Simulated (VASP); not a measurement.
# AlIn2B2As (P4mm) in VASP: further runs

The runs below take AlIn2B2As through single point, with PBE.

Everything below comes from runs of VASP 6.6.1. Logs are shortened: lines on timing, memory, paths and dates and some standing lists are left out, and cuts for length are marked.

### 1 The cell of the first run

Symmetry: P4mm, No. 99, tetragonal system. The conventional cell has a = 4.193 Å, b = 4.193 Å, c = 6.414 Å, α = 90.00°, β = 90.00°, γ = 90.00°. Within 2.9 Å of Al (site symmetry 4mm) lie 4 B at 2.20 Å. In (site symmetry 4mm) has 4 B at 2.95 Å and 2 As at 3.10 to 3.31 Å and 4 Al at 3.29 Å and 4 In at 3.47 Å within 3.9 Å. Within 4.2 Å of In (site symmetry 4mm) lie 2 Al at 3.20 to 3.22 Å and 4 B at 3.29 Å and 4 As at 3.33 Å and 8 In at 3.47 to 4.19 Å. B (site symmetry 2mm) has 2 Al at 2.20 Å and 2 As at 2.34 Å and 2 In at 2.95 Å and 4 B at 2.96 Å within 3.0 Å. Within 3.5 Å of As (site symmetry 4mm) lie 4 B at 2.34 Å and 6 In at 3.10 to 3.33 Å and 4 Al at 3.41 Å.

The cell was generated, and may not be a known phase.

### 2 Single point, PBE

Input file INCAR:

```
SYSTEM = AlIn2B2As
ALGO = Normal ; EDIFF = 1E-6
ENCUT = 500 ; GGA = PE
GGA_COMPAT = .FALSE. ; ISIF = 2
ISMEAR = 0 ; LASPH = .TRUE.
LCHARG = .FALSE. ; LREAL = .FALSE.
LWAVE = .FALSE. ; NBANDS = 29
NELM = 120 ; PREC = Accurate
SIGMA = 0.2
```

Input file KPOINTS:

```
k-points
0
G
  4 4 3
  0 0 0
```

Input file POSCAR:

```
AlIn2B2As
1.0
    4.1927207228      0.0000000000      0.0000000000
    0.0000000000      4.1927207228      0.0000000000
    0.0000000000      0.0000000000      6.4144345742
Al In B As
1 2 2 1
Direct
    0.0000000000      0.0000000000      0.8759189448
    0.5000000000      0.5000000000      0.6549812617
    0.0000000000      0.0000000000      0.3740824465
    0.5000000000      0.0000000000      0.9780452751
    0.0000000000      0.5000000000      0.9780452751
    0.5000000000      0.5000000000      0.1389268468
```

Potentials or basis: VASP PAW PBE potentials, release 64 (Al, In_d, B, As).

Started as:

```
> cat potpaw_PBE.64/Al/POTCAR potpaw_PBE.64/In_d/POTCAR potpaw_PBE.64/B/POTCAR potpaw_PBE.64/As/POTCAR > POTCAR
> mpirun -np 1 vasp_std > vasp.out
```

OUTCAR:

```text
SYSTEM = AlIn2B2As
   EDIFF = 1E-6
   ENCUT = 500
   GGA = PE
   ISIF = 2
   ISMEAR = 0
   LASPH = .TRUE.
   LREAL = .FALSE.
   NELM = 120
   PREC = Accurate

 ion  position               nearest neighbor table
   1  0.000  0.000  0.876-   4 2.20   5 2.20   5 2.20   4 2.20   3 3.20   3 3.22   2 3.29   2 3.29
                             2 3.29   2 3.29
   2  0.500  0.500  0.655-   4 2.95   5 2.95   4 2.95   5 2.95   6 3.10   1 3.29   1 3.29   1 3.29
                             1 3.29   6 3.31   3 3.47   3 3.47   3 3.47   3 3.47
   3  0.000  0.000  0.374-   1 3.20   1 3.22   6 3.33   6 3.33   6 3.33   6 3.33   2 3.47   2 3.47
                             2 3.47   2 3.47
   4  0.500  0.000  0.978-   1 2.20   1 2.20   6 2.34   6 2.34   2 2.95   2 2.95
   5  0.000  0.500  0.978-   1 2.20   1 2.20   6 2.34   6 2.34   2 2.95   2 2.95
   6  0.500  0.500  0.139-   4 2.34   5 2.34   4 2.34   5 2.34   2 3.10   2 3.31   3 3.33   3 3.33
                             3 3.33   3 3.33

  LATTYP: Found a simple tetragonal cell.
 ALAT       =     4.1927207228
 C/A-ratio  =     1.5298978869

  Lattice vectors:

 A1 = (   4.1927207228,   0.0000000000,   0.0000000000)
 A2 = (   0.0000000000,   4.1927207228,   0.0000000000)
 A3 = (   0.0000000000,   0.0000000000,   6.4144345742)

Analysis of symmetry for initial positions (statically):
=====================================================================
 Subroutine PRICEL returns:
 Original cell was already a primitive cell.

 Routine SETGRP: Setting up the symmetry group for a
 simple tetragonal supercell.

 Subroutine GETGRP returns: Found  8 space group operations
 (whereof  8 operations were pure point group operations)
 out of a pool of 16 trial point group operations.

The static configuration has the point symmetry C_4v.

Analysis of symmetry for dynamics (positions and initial velocities):
=====================================================================
 Subroutine PRICEL returns:
 Original cell was already a primitive cell.

 Routine SETGRP: Setting up the symmetry group for a
 simple tetragonal supercell.

 Subroutine GETGRP returns: Found  8 space group operations
 (whereof  8 operations were pure point group operations)
 out of a pool of 16 trial point group operations.

The dynamic configuration has the point symmetry C_4v.

 Subroutine INISYM returns: Found  8 space group operations
 (whereof  8 operations are pure point group operations),
 and found     1 'primitive' translations

----------------------------------------------------------------------------------------

                                     Primitive cell

  volume of cell :     112.7587

  direct lattice vectors                    reciprocal lattice vectors
     4.192720723  0.000000000  0.000000000     0.238508612  0.000000000  0.000000000
     0.000000000  4.192720723  0.000000000     0.000000000  0.238508612  0.000000000
     0.000000000  0.000000000  6.414434574     0.000000000  0.000000000  0.155898386

  length of vectors
     4.192720723  4.192720723  6.414434574     0.238508612  0.238508612  0.155898386

  position of ions in fractional coordinates (direct lattice)
     0.000000000  0.000000000  0.875918945
     0.500000000  0.500000000  0.654981262
     0.000000000  0.000000000  0.374082446
     0.500000000  0.000000000  0.978045275
     0.000000000  0.500000000  0.978045275
     0.500000000  0.500000000  0.138926847

  ion indices of the primitive-cell ions
   primitive index   ion index
                 1           1
                 2           2
                 3           3
                 4           4
                 5           5
                 6           6

----------------------------------------------------------------------------------------

 KPOINTS: k-points

Automatic generation of k-mesh.
 Grid dimensions read from file:
 generate k-points for:    4    4    3

 Generating k-lattice:

  Cartesian coordinates                     Fractional coordinates (reciprocal lattice)
     0.059627153  0.000000000  0.000000000     0.250000000  0.000000000  0.000000000
     0.000000000  0.059627153  0.000000000     0.000000000  0.250000000  0.000000000
     0.000000000  0.000000000  0.051966129     0.000000000  0.000000000  0.333333333

  Length of vectors
     0.059627153  0.059627153  0.051966129

  Shift w.r.t. Gamma in fractional coordinates (k-lattice)
     0.000000000  0.000000000  0.000000000

 Subroutine IBZKPT returns following result:
 ===========================================

 Found     12 irreducible k-points:

 Following reciprocal coordinates:
            Coordinates               Weight
  0.000000  0.000000  0.000000      1.000000
  0.250000  0.000000  0.000000      4.000000
  0.500000  0.000000  0.000000      2.000000
  0.250000  0.250000  0.000000      4.000000
  0.500000  0.250000  0.000000      4.000000
  0.500000  0.500000  0.000000      1.000000
  0.000000  0.000000  0.333333      2.000000
  0.250000  0.000000  0.333333      8.000000
  0.500000  0.000000  0.333333      4.000000
  0.250000  0.250000  0.333333      8.000000
  0.500000  0.250000  0.333333      8.000000
  0.500000  0.500000  0.333333      2.000000
   k-points           NKPTS =     12   k-points in BZ     NKDIM =     12   number of bands    NBANDS=     29
   number of dos      NEDOS =    301   number of ions     NIONS =      6
   total plane-waves  NPLWV =  49152
   dimension x,y,z NGX =    32 NGY =   32 NGZ =   48
   dimension x,y,z NGXF=    64 NGYF=   64 NGZF=   96
   ions per type =               1   2   2   1
   NGX,Y,Z   is equivalent  to a cutoff of  12.69, 12.69, 12.44 a.u.
   NGXF,Y,Z  is equivalent  to a cutoff of  25.38, 25.38, 24.88 a.u.
 SYSTEM =  AlIn2B2As
   PREC   = accura    normal or accurate (medium, high low for compatibility)
   ISTART =      0    job   : 0-new  1-cont  2-samecut
   ICHARG =      2    charge: 1-file 2-atom 10-const
   ISPIN  =      1    spin polarized calculation?
   LNONCOLLINEAR =      F non collinear calculations
   LSORBIT =      F    spin-orbit coupling
   LASPH  =      T    aspherical Exc in radial PAW
   ENCUT  =  500.0 eV  36.75 Ry    6.06 a.u.   7.64  7.64 11.69*2*pi/ulx,y,z
   NELM   =    120;   NELMIN=  2; NELMDL= -5     # of ELM steps
   EDIFF  = 0.1E-05   stopping-criterion for ELM
   LREAL  =      F    real-space projection
   EDIFFG = 0.1E-04   stopping-criterion for IOM
   NSW    =      0    number of steps for IOM
   IBRION =     -1    ionic relax: 0-MD 1-quasi-New 2-CG
   NFREE  =      0    steps in history (QN), initial steepest desc. (CG)
   ISIF   =      2    stress and relaxation
   ISYM   =      2    0-nonsym 1-usesym 2-fastsym
   POTIM  = 0.5000    time-step for ionic-motion
   TEBEG  =    0.0;   TEEND  =   0.0 temperature during run
   PSTRESS=    0.0 pullay stress
   NELECT =      40.0000    total number of electrons
   NUPDOWN=      -1.0000    fix difference up-down
   EMIN   =  10.00;   EMAX   =-10.00  energy-range for DOS
   EFERMI =   0.00;   METHOD = LEGACY
   ISMEAR =     0;   SIGMA  =   0.20  broadening in eV -4-tet -1-fermi 0-gaus
   EFERMI_NEDOS =   21; number of points for ismear=-14 and -15
   IALGO  =     38    algorithm
   IMIX   =      4    mixing-type and parameters
     AMIX     =   0.40;   BMIX     =  1.00
     AMIX_MAG =   1.60;   BMIX_MAG =  1.00
  volume/ion in A,a.u.               =      18.79       126.82
  Fermi-wavevector in a.u.,A,eV,Ry     =   1.158897  2.189997 18.273191  1.343042
  Thomas-Fermi vector in A             =   2.295495
   LORBIT       =      0    0 simple, 1 ext, 2 COOP (PROOUT), +10 PAW based schemes
   GGA     = PE    functional components
   LHFCALC =     F    Hartree Fock is set to
   AEXX    =    0.0000 exact exchange contribution
   IVDW    =     0    specifies the selected vdW correction
   LEPSILON=     F    determine dielectric tensor
   LRPA    =     F    only Hartree local field effects (RPA)
 non-spin polarized calculation
 Gauss-broadening in eV      SIGMA  =   0.20
  energy-cutoff  :      500.00
  volume of cell :      112.76
 maximum number of plane-waves:      2884
 NGX is ok and might be reduce to    32

 number of electron      40.0000017 magnetization

 Free energy of the ion-electron system (eV)
  ---------------------------------------------------
  ext. energy  EPLUGINS =         0.00000000
  ---------------------------------------------------
  free energy    TOTEN  =       -22.51035493 eV

  energy without entropy =      -22.45907690  energy(sigma->0) =      -22.48471592

 E-fermi :   6.3328     XC(G=0): -10.1244

 val. band max:        6.3319458673   @ k =   0.2500   0.0000   0.0000
 cond. band min:       6.3598994851   @ k =   0.0000   0.0000   0.0000
 fundamental gap:      0.0279536179
 Fermi energy:         6.3328392676

 k-point     1 :       0.0000    0.0000    0.0000
  band No.  band energies     occupation
      1      -8.4292      2.00000
      2      -8.4086      2.00000
      3      -8.4059      2.00000
      4      -8.3777      2.00000
      5      -8.3777      2.00000
      6      -8.2898      2.00000
[... 21 lines left out ...]
     28      10.6966      0.00000
     29      11.7608      0.00000

 k-point     2 :       0.2500    0.0000    0.0000
  band No.  band energies     occupation
      1      -8.4246      2.00000
      2      -8.4196      2.00000
      3      -8.3976      2.00000
      4      -8.3884      2.00000
      5      -8.3802      2.00000
      6      -8.2853      2.00000
[... 21 lines left out ...]
     28      12.0581      0.00000
     29      12.4932      0.00000

 k-point     3 :       0.5000    0.0000    0.0000
  band No.  band energies     occupation
      1      -8.4295      2.00000
      2      -8.4231      2.00000
      3      -8.4110      2.00000
      4      -8.4021      2.00000
      5      -8.3595      2.00000
      6      -8.2610      2.00000
[... 254 lines left out ...]
      5      -8.3541      2.00000
      6      -8.2646      2.00000
[... 21 lines left out ...]
     28      11.3816      0.00000
     29      11.7619      0.00000

 k-point    12 :       0.5000    0.5000    0.3333
  band No.  band energies     occupation
      1      -8.4380      2.00000
      2      -8.4038      2.00000
      3      -8.4038      2.00000
      4      -8.3671      2.00000
      5      -8.3416      2.00000
      6      -8.2659      2.00000
[... 21 lines left out ...]
     28      10.4211      0.00000
     29      13.0731      0.00000

------------------------ aborting loop because EDIFF is reached ----------------------------------------

  FORCE on cell =-STRESS in cart. coord.  units (eV):
  Direction    XX          YY          ZZ          XY          YZ          ZX
  --------------------------------------------------------------------------------------
  -------------------------------------------------------------------------------------
  Total        0.1749559      0.1749559     -0.1496130      0.0000000      0.0000000      0.0000000
  in kB        2.4859301      2.4859301     -2.1258360      0.0000000      0.0000000      0.0000000
  external PRESSURE =       0.9486747 kB  Pullay stress =       0.0000000 kB

 VOLUME and BASIS-vectors are now :
 -----------------------------------------------------------------------------
  energy-cutoff  :      500.00
  volume of cell :      112.76
      direct lattice vectors                 reciprocal lattice vectors
     4.192720723  0.000000000  0.000000000     0.238508612  0.000000000  0.000000000
     0.000000000  4.192720723  0.000000000     0.000000000  0.238508612  0.000000000
     0.000000000  0.000000000  6.414434574     0.000000000  0.000000000  0.155898386

 POSITION                                       TOTAL-FORCE (eV/Angst)
 -----------------------------------------------------------------------------------
      0.00000      0.00000      5.61852         0.000000      0.000000     -0.004694
      2.09636      2.09636      4.20133        -0.000000      0.000000      0.040113
      0.00000      0.00000      2.39953         0.000000     -0.000000     -0.041750
      2.09636      0.00000      6.27361         0.000000      0.000000     -0.004170
      0.00000      2.09636      6.27361         0.000000      0.000000     -0.004170
      2.09636      2.09636      0.89114         0.000000     -0.000000      0.014671
 -----------------------------------------------------------------------------------
    total drift:                                0.000000     -0.000000      0.001223

  FREE ENERGIE OF THE ION-ELECTRON SYSTEM (eV)
  ---------------------------------------------------
  free  energy   TOTEN  =       -22.5103549295 eV

  energy  without entropy=      -22.4590769029  energy(sigma->0) =      -22.48471592
```

It took 57 s on 1 thread of Intel Xeon (Emerald Rapids), shared host; peak memory 0.22 GiB.

What came out:

| Item | Value |
| --- | --- |
| Free energy | -22.5104 eV |
| Pressure | 0.1 GPa |
| Largest force | 0.042 eV/Å |
| Band gap on the k mesh | zero (bands 20 and 21 overlap by 1.57 eV) |

Forces in eV/Å, atoms in the order of the input:
```
Al   0.000  0.000 -0.005
In   0.000  0.000  0.040
In   0.000  0.000 -0.042
B    0.000  0.000 -0.004
B    0.000  0.000 -0.004
As   0.000  0.000  0.015
```

Stress tensor (GPa, compression positive):
```
 0.25  0.00  0.00
 0.00  0.25  0.00
 0.00  0.00 -0.21
```

Caveat: the k points lie up to 0.37 Å⁻¹ apart, too coarse for converged energies and pressures of a metal; spin-orbit coupling is left out, which moves the levels of the heavy elements.

[end of part 1 of 2]

The gap in the log of VASP goes by the Fermi energy; the results here count the filled bands.